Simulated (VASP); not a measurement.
The system is HfOs3.

```xyz
4
Lattice="3.9825 0.0000 0.0000 0.0000 3.9825 0.0000 0.0000 0.0000 3.9825" Properties=species:S:1:pos:R:3 pbc="T T T"
Hf    0.0000    0.0000    0.0000
Os    0.0000    1.9912    1.9912
Os    1.9912    0.0000    1.9912
Os    1.9912    1.9912    0.0000
```

| Property | Result |
| --- | --- |
| Program | VASP 6.6.1 |
| Task | relaxation of cell and atoms |
| Functional | LDA |
| Potentials or basis | VASP PAW LDA potentials, release 64 (Hf_pv, Os) |
| Cutoff | 600 eV |
| k mesh | 5 × 5 × 5 |
| Occupations | methfessel-paxton, width 0.05 eV |
| Spin | no spin polarisation |

At the start: pressure -15.5 GPa; volume 15.79 Å³/atom.

Problem. Where does the relaxation end?

Solution. Over 5 steps the energy falls by 42.0 meV/atom and the volume is 14.96 Å³/atom (-5.3 %); space group Pm-3m (No. 221, to 0.1 Å) before and after.

The path:
```
step  energy change (eV)  largest force (eV/Å)  pressure (GPa)  volume (Å³)
   1              0.0000                0.0000          -15.55        63.16
   2              1.9990                0.0000           85.05        50.17
   3             -0.1676                0.0000           -1.00        60.04
   4             -0.1682                0.0000           -0.23        59.89
   5             -0.1682                0.0000            0.12        59.83
```

Final structure:
```
CELL_PARAMETERS angstrom
3.91116 0.00000 0.00000
0.00000 3.91116 0.00000
0.00000 0.00000 3.91116
ATOMIC_POSITIONS crystal
Hf 0.00000 0.00000 0.00000
Os 0.00000 0.50000 0.50000
Os 0.50000 0.00000 0.50000
Os 0.50000 0.50000 0.00000
```

Time and hardware: the LDA cell relaxation behind this (4 atoms in its input) took 60 s on one MPI rank of Intel Xeon 8481C. The command was `mpirun -np 1 vasp_std > vasp.out`. The host was shared with other jobs, which can slow a run.
